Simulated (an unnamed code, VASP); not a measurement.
## Ba: VASP beside the unnamed code

```
Ba
1.0
     0.00000    3.23267    3.23267
     3.23267    0.00000    3.23267
     3.23267    3.23267    0.00000
Ba
1
Direct
  0.00000 0.00000 0.00000
```

Alike in both runs: task relaxation of cell and atoms; functional r2SCAN; k mesh 12 × 12 × 12; occupations fermi-dirac, width 0.1 eV; no spin polarisation.

```csv
,VASP,unnamed code
version,VASP 6.6.1,unnamed code
potentials or method,"VASP PAW PBE potentials, release 64 (Ba_sv)","PAW with the unnamed code's default frozen-core files, scalar-relativistic"
plane-wave cutoff (eV),600,500
valence electrons in the cell,10,10
```

```tsv
	VASP	unnamed code	unnamed code less VASP
relaxed volume (Å³/atom)	67.56	67.56	0.000
relaxed length of the cell vector where the two differ most in proportion (Å)	4.572	4.572	0.0000
```

VASP's potentials were made for PBE, not for r2SCAN.

Neither program's run includes spin-orbit coupling. Noted on VASP's run: the relaxation stopped at its first step, so nothing moved.

Cost of the runs:

|  | VASP | unnamed code |
| --- | --- | --- |
| wall time | not given | 7.3 s |
| run on | 1 core | 2 threads |
| processor | Intel Xeon 6975P-C (Granite Rapids) | Intel Xeon Platinum 8375C (Ice Lake) |
| launch command | `mpirun -np 1 vasp_std > vasp.out` | `dft run input.yaml --threads 2 --pin off --max-ram 10240MiB --backend cpu --events-out ev --progress --plain --runs-dir out` |

Each time is that of a single run on a shared host, so it is rough. The unnamed code's time covers its whole relaxation, of 2 steps. The unnamed code was a development build. These times show the scale of the cost.
